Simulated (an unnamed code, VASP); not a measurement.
## One calculation of Sn, two programs

File POSCAR:

```
Sn
1.0
   -2.9683047333      2.9683047333      1.5938000000
    2.9683047333     -2.9683047333      1.5938000000
    2.8709832667      2.8709832667     -1.5938000000
Sn
2
Direct
    0.0000000000      0.0000000000      0.0000000000
    0.7500000000      0.2500000000      0.5000000000
```

Contents of INCAR.step1:

```
  PREC = Accurate
  ENCUT = 520
  ISMEAR = -1
  SIGMA = 0.1
  LREAL = False
  LASPH = True
  NELM = 60
  NBANDS = 21
  GGA = PE
  ALGO = Normal
  EDIFF = 1E-4
  LWAVE = True
  LCHARG = False
```

File INCAR.step2:

```
  PREC = Accurate
  ENCUT = 520
  EDIFF = 1E-6
  ISMEAR = -1
  SIGMA = 0.1
  LREAL = False
  LASPH = True
  NELM = 60
  ALGO = Normal
  ISIF = 2
  LWAVE = False
  LCHARG = False
  METAGGA = R2SCAN
  LMIXTAU = True
  NBANDS = 21
  ISTART = 1
```

The input KPOINTS:

```
Automatic mesh
0
Gamma
  12 12 12
```

Input for the unnamed code:

```yaml
crystal:
  lattice:
    - [-2.9683047333333334, 2.9683047333333334, 1.5938]
    - [2.9683047333333334, -2.9683047333333334, 1.5938]
    - [2.8709832666666664, 2.8709832666666664, -1.5938]
  atoms:
    - { symbol: Sn, position: [0.0, 0.0, 0.0] }
    - { symbol: Sn, position: [0.75, 0.25, 0.5] }
basis:
  ecutwfc: 530.0
kpoints:
  mp_grid:
    grid: [12, 12, 12]
hamiltonian:
  xc: r2scan
scf:
  occupations:
    method: fermi_dirac
output:
  stress: true
```

Alike in both runs: task single point; functional r2SCAN; k mesh 12 × 12 × 12; no spin polarisation.

|  | VASP | unnamed code |
| --- | --- | --- |
| version | VASP 6.6.1 | unnamed code |
| potentials or method | VASP PAW PBE potentials, release 64 (Sn_d), cutoff 520 eV | plane waves, PAW |
| occupations | fermi-dirac, width 0.1 eV | fermi-dirac |
| valence electrons in the cell | 28 | 28 |

|  | VASP | unnamed code | unnamed code less VASP |
| --- | --- | --- | --- |
| pressure (GPa) | 0.9 | 0.9 | +0.02 |
| traceless stress, the component that is largest in VASP (GPa) | 1.06 | 1.07 | +0.004 |

VASP's potentials were made for PBE, not for r2SCAN.
